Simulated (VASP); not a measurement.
Write the native input for VASP 6.6.1 that does the following.

```yaml
Task: single point
Functional: PBE
Dispersion: D3(BJ)
Potentials_or_basis: VASP PAW PBE potentials, release 64 (N)
Cutoff: 520 eV
k_mesh: 1 × 1 × 1
Occupations: fermi-dirac, width 0.05 eV
Spin: no spin polarisation
Dipole_correction: no
Further_INCAR_settings: LREAL = Auto; ALGO = Normal; EDIFF = 1e-07; NBANDS = 78
```

The structure of N lies in POSCAR:

```
N
1.0
    8.8620950000      0.0000000000      0.0000000000
    0.0000000000      8.8620950000      0.0000000000
    0.0000000000      0.0000000000      8.8620950000
N
24
Direct
    0.7437067646      0.5187712386      0.3573647089
    0.8390679630      0.5342641892      0.4323131269
    0.6679797497      0.9141179371      0.6754610507
    0.6740505490      0.8517286262      0.7840471130
    0.2266055600      0.1439388768      0.8605414408
    0.2843684253      0.1248688939      0.7522261948
    0.5566742401      0.2866252280      0.0635741323
    0.6753933466      0.3125558911      0.0685729503
   -0.0056081547      0.1301836642      0.5563808558
   -0.0393135032      0.2039698288      0.4617982543
    0.2171157046      0.5597096398      0.8866075121
    0.2424708830      0.6242203452      0.7854576147
    0.2942757892      0.4416901421      0.3225196751
    0.2141367250      0.3656810269      0.2593291992
    0.2582459339      0.8580702419      0.3800230081
    0.2225997352      0.9774663892      0.3663467837
    0.4780923698      0.7439662969      0.0634612922
    0.5188163747      0.7131835080      0.1757936470
    0.5131969359      0.2025593271      0.4035276083
    0.5298408559      0.2463751517      0.5150700822
    0.9053502586      0.3864323278      0.7860669514
    0.8229882438      0.4793561793      0.7836860246
   -0.0083727380      0.9353205986      1.0260214994
   -0.1063856797      1.0068612444      1.0182693821
```

The input as run:

INCAR

```
ALGO = Normal ; EDIFF = 1E-7
ENCUT = 520 ; GGA = PE
ISIF = 2 ; ISMEAR = -1
IVDW = 12 ; LASPH = T
LCHARG = T ; LELF = T
LREAL = Auto ; LVHAR = T
LWAVE = F ; NBANDS = 78
NELM = 80 ; PREC = Accurate
SIGMA = 0.05
```

KPOINTS

```
k-points
0
Gamma
  1 1 1
```

Potentials or basis: VASP PAW PBE potentials, release 64 (N).

Launch:

```bash
$ cat potpaw_PBE.64/N/POTCAR > POTCAR
$ mpirun -np 1 vasp_gam > vasp.out
```

Results of the run:

```yaml
Pressure: 2.9 GPa
Largest_force: 7.210 eV/Å
Band_gap_on_the_k_mesh: 7.38 eV
Dispersion_energy_per_atom: -0.041 eV
```

Caveat: the k points lie up to 0.71 Å⁻¹ apart; the standard files for N, O and F lose accuracy on very short bonds.

Wall time 69 s on 1 thread of Intel(R) Xeon(R) 6975P-C (Granite Rapids), on a shared host, peak memory 0.63 GiB.
